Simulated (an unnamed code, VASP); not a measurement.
# One calculation of Nb, two programs

The input INCAR:

```
ALGO = Fast ; EDIFF = 1E-7
ENCUT = 520 ; GGA = PS
ISIF = 2 ; ISMEAR = 0
LASPH = True ; LCHARG = False
LREAL = False ; LWAVE = False
NBANDS = 12 ; NELM = 100
PREC = Accurate ; SIGMA = 0.15
```

File KPOINTS:

```
k-points
0
Gamma
  22 22 22
```

The input POSCAR:

```
Nb
1.0
    0.0000000000      1.9378905918      2.5192577693
    1.9378905918      0.0000000000      2.5192577693
    1.9378905918      1.9378905918      0.0000000000
Nb
1
Direct
    0.0000000000      0.0000000000      0.0000000000
```

Input for the unnamed code:

```yaml
crystal:
  lattice:
    - [0.0, 1.9378905918, 2.5192577693]
    - [1.9378905918, 0.0, 2.5192577693]
    - [1.9378905918, 1.9378905918, 0.0]
  atoms:
    - { symbol: Nb, position: [0.0, 0.0, 0.0] }
basis:
  ecutwfc: 420
kpoints:
  mp_grid: { grid: [22, 22, 22] }
hamiltonian:
  xc: pbesol
scf:
  occupations: { method: gaussian, width: 0.15 }
output:
  forces: true
  stress: true
  eigenvalues: true
```

Alike in both runs: task single point; functional PBEsol; k mesh 22 × 22 × 22; occupations gaussian, width 0.15 eV; no spin polarisation.

|  | VASP | unnamed code |
| --- | --- | --- |
| version | VASP 6.6.1 | unnamed code |
| potentials or method | VASP PAW PBE potentials, release 64 (Nb_sv) | scalar-relativistic, plane waves, PAW |
| plane-wave cutoff (eV) | 520 | 420 |
| valence electrons in the cell | 13 | 13 |

The unnamed code gave:

| Property | Result |
| --- | --- |
| gap on the k mesh at the Fermi level (eV) | none |
| pressure (GPa) | -9.2 |
| traceless stress, the component that is largest in VASP (GPa) | -2.65 |

Problem. Which values does VASP return?

Solution. gap on the k mesh at the Fermi level (eV): none; pressure (GPa): -9.4; traceless stress, the component that is largest in VASP (GPa): -2.70.

VASP's potentials were made for PBE, not for PBEsol. A gap of «none» marks a metal or a gap that the smearing closes. With one functional, cell and mesh, what is left measures potentials, basis and numerics.

Time and hardware:

|  | unnamed code | VASP |
| --- | --- | --- |
| wall time | 11 s | not given |
| run on | 1 thread | 1 core |
| processor | Arm Neoverse V1 | Intel Xeon Platinum 8488C (Sapphire Rapids) |
| launch command | `dft run input.yaml --threads 1 --pin off --max-ram 2560MiB --backend cpu --events-out ev --progress --plain --runs-dir out` | `mpirun -np 1 vasp_std > vasp.out` |

Each run was timed once on a host shared with other jobs, which can slow it. A time includes anything else that the run computed. The unnamed code was a development build.
